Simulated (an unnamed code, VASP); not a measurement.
Al2Ru: VASP beside the unnamed code

Contents of INCAR:

```
ALGO = Normal
EDIFF = 1E-6
ENCUT = 520
GGA = CA
ISIF = 2
ISMEAR = 0
LASPH = T
LCHARG = F
LREAL = F
LWAVE = F
NBANDS = 29
NELM = 60
PREC = Accurate
SIGMA = 0.03
```

File KPOINTS:

```
k-points
0
Gamma
  10 10 10
```

File POSCAR:

```
Al2Ru
1.0
    0.0000000000      3.8403215868      4.2219551790
    2.4769627461      0.0000000000      4.2219551790
    2.4769627461      3.8403215868      0.0000000000
Al Ru
4 2
Direct
    0.0788992938      0.4211007062      0.0788992938
    0.4211007062      0.0788992938      0.4211007062
    0.1711007062      0.8288992938      0.1711007062
    0.8288992938      0.1711007062      0.8288992938
    0.7500000000      0.7500000000      0.7500000000
    0.5000000000      0.5000000000      0.5000000000
```

Input for the unnamed code:

```yaml
crystal:
  lattice:
    - [0.0, 3.8403215868, 4.221955179]
    - [2.4769627461, 0.0, 4.221955179]
    - [2.4769627461, 3.8403215868, 0.0]
  atoms:
    - { symbol: Al, position: [0.0788992938, 0.4211007062, 0.0788992938] }
    - { symbol: Al, position: [0.4211007062, 0.0788992938, 0.4211007062] }
    - { symbol: Al, position: [0.1711007062, 0.8288992938, 0.1711007062] }
    - { symbol: Al, position: [0.8288992938, 0.1711007062, 0.8288992938] }
    - { symbol: Ru, position: [0.75, 0.75, 0.75] }
    - { symbol: Ru, position: [0.5, 0.5, 0.5] }
basis:
  ecutwfc: 420
kpoints:
  mp_grid: { grid: [10, 10, 10] }
hamiltonian:
  xc: lda
  pseudopotentials: { kind: paw, paw: { folder: soft_1 } }
scf:
  occupations: { method: gaussian, width: 0.03 }
output:
  forces: true
  stress: true
  eigenvalues: true
```

Change from the starting cell: volume 13.387 Å^3 an atom, stretch along a over the lengths across it, relative to the relaxed cell 1.0947.

Alike in both runs: task single point; functional LDA; k mesh 10 × 10 × 10; occupations gaussian, width 0.03 eV; no spin polarisation.

```csv
,VASP,unnamed code
version,VASP 6.6.1,unnamed code
potentials or method,"VASP PAW LDA potentials, release 64 (Al, Ru_pv)","scalar-relativistic, plane waves, PAW"
plane-wave cutoff (eV),520,420
valence electrons in the cell,40,44
```

```tsv
	VASP	unnamed code	unnamed code less VASP
gap on the k mesh at the Fermi level (eV)	0.43	0.43	+0.001
least direct gap on the mesh (eV)	1.17	1.17	0.000
pressure (GPa)	1.4	1.0	-0.47
traceless stress, the component that is largest in VASP (GPa)	-16.68	-16.63	+0.045
rms of the force components (eV/Å)	0.172	0.177	+0.0054
```

The unnamed code warns that its potentials were made for another functional, while VASP's fit it. LDA's correlation is that of Perdew and Zunger in VASP and of Perdew and Wang (1992) in the unnamed code. Atom by atom the forces differ by 0.005 eV/Å (rms over components). VASP's potentials hold 40 valence electrons a cell and the unnamed code's 44, so a difference there can come from the potentials and not from the codes.

Time and hardware:

|  | VASP | unnamed code |
| --- | --- | --- |
| wall time | not given | 11 s |
| run on | 1 core | 4 threads |
| processor | Intel Xeon Platinum 8259CL (Skylake/Cascade Lake) | Arm Neoverse N1 |
| launch command | `mpirun -np 1 vasp_std > vasp.out` | `dft run input.yaml --threads 4 --pin off --max-ram 8192MiB --backend cpu --events-out ev --progress --plain --runs-dir out` |

Each time is that of a single run on a shared host, so it is rough. A run may also have computed things that aren't shown. The unnamed code was a development build. These times show the scale of the cost.
